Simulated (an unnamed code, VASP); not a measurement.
## One calculation of Si, two programs

File INCAR:

```
SYSTEM = Si
PREC = Accurate
ENCUT = 520
EDIFF = 1E-7
ISMEAR = 0
SIGMA = 0.05
LREAL = .FALSE.
LASPH = .TRUE.
NELM = 60
ALGO = Normal
ISIF = 2
LWAVE = .FALSE.
LCHARG = .FALSE.
GGA = PE
NBANDS = 16
```

KPOINTS

```
Automatic mesh
0
G
  10 10 10
  0 0 0
```

The input POSCAR:

```
Si
1.0
   -3.3455832176      3.3455832176      1.9304179803
    3.3455832176     -3.3455832176      1.9304179803
    3.3455832176      3.3455832176     -1.9304179803
Si
4
Direct
    0.1541027854      0.1630698318      0.3482539688
    0.8279631218      0.8369301682      0.6338119383
    0.1875775540      0.8213894924      0.0089670464
    0.8303565388      0.1786105076      0.0089670464
```

Input for the unnamed code:

```yaml
crystal:
  lattice:
    - [-3.3455832176, 3.3455832176, 1.9304179803]
    - [3.3455832176, -3.3455832176, 1.9304179803]
    - [3.3455832176, 3.3455832176, -1.9304179803]
  atoms:
    - { symbol: Si, position: [0.1541027854, 0.1630698318, 0.3482539688] }
    - { symbol: Si, position: [0.8279631218, 0.8369301682, 0.6338119383] }
    - { symbol: Si, position: [0.187577554, 0.8213894924, 0.0089670464] }
    - { symbol: Si, position: [0.8303565388, 0.1786105076, 0.0089670464] }
basis:
  ecutwfc: 420
kpoints:
  mp_grid: { grid: [10, 10, 10] }
hamiltonian:
  xc: pbe
  pseudopotentials: { kind: paw, paw: { folder: soft_1 } }
scf:
  occupations: { method: gaussian, width: 0.05 }
output:
  forces: true
  stress: true
  eigenvalues: true
```

Change from the starting cell: mode 7 frozen in at -0.060 Å and mode 10 at -0.060 Å (largest displacements).

Alike in both runs: task single point; functional PBE; k mesh 10 × 10 × 10; occupations gaussian, width 0.05 eV; no spin polarisation.

|  | VASP | unnamed code |
| --- | --- | --- |
| version | VASP 6.6.1 | unnamed code |
| potentials or method | VASP PAW PBE potentials, release 64 (Si) | scalar-relativistic, plane waves, PAW |
| plane-wave cutoff (eV) | 520 | 420 |
| valence electrons in the cell | 16 | 16 |

The unnamed code gave:

- gap on the k mesh at the Fermi level (eV): 0.16
- least direct gap on the mesh (eV): 0.25
- pressure (GPa): 0.8
- traceless stress, the component that is largest in VASP (GPa): -1.59
- rms of the force components (eV/Å): 0.815

Question: Estimate VASP's values.

Answer: gap on the k mesh at the Fermi level (eV): 0.16; least direct gap on the mesh (eV): 0.25; pressure (GPa): 0.7; traceless stress, the component that is largest in VASP (GPa): -1.59; rms of the force components (eV/Å): 0.813.

Atom by atom the forces differ by 0.002 eV/Å (rms over components). With one functional, cell and mesh, what is left measures potentials, basis and numerics.

Cost of the runs:

- unnamed code: 38 s of wall time on 1 thread of an Intel Xeon Platinum 8488C (Sapphire Rapids), started by `dft run input.yaml --threads 1 --pin off --max-ram 2048MiB --backend cpu --events-out ev --progress --plain --runs-dir out`.

Each time is that of a single run on a shared host, so it is rough. A time includes anything else that the run computed. The unnamed code was a development build. These times show the scale of the cost.
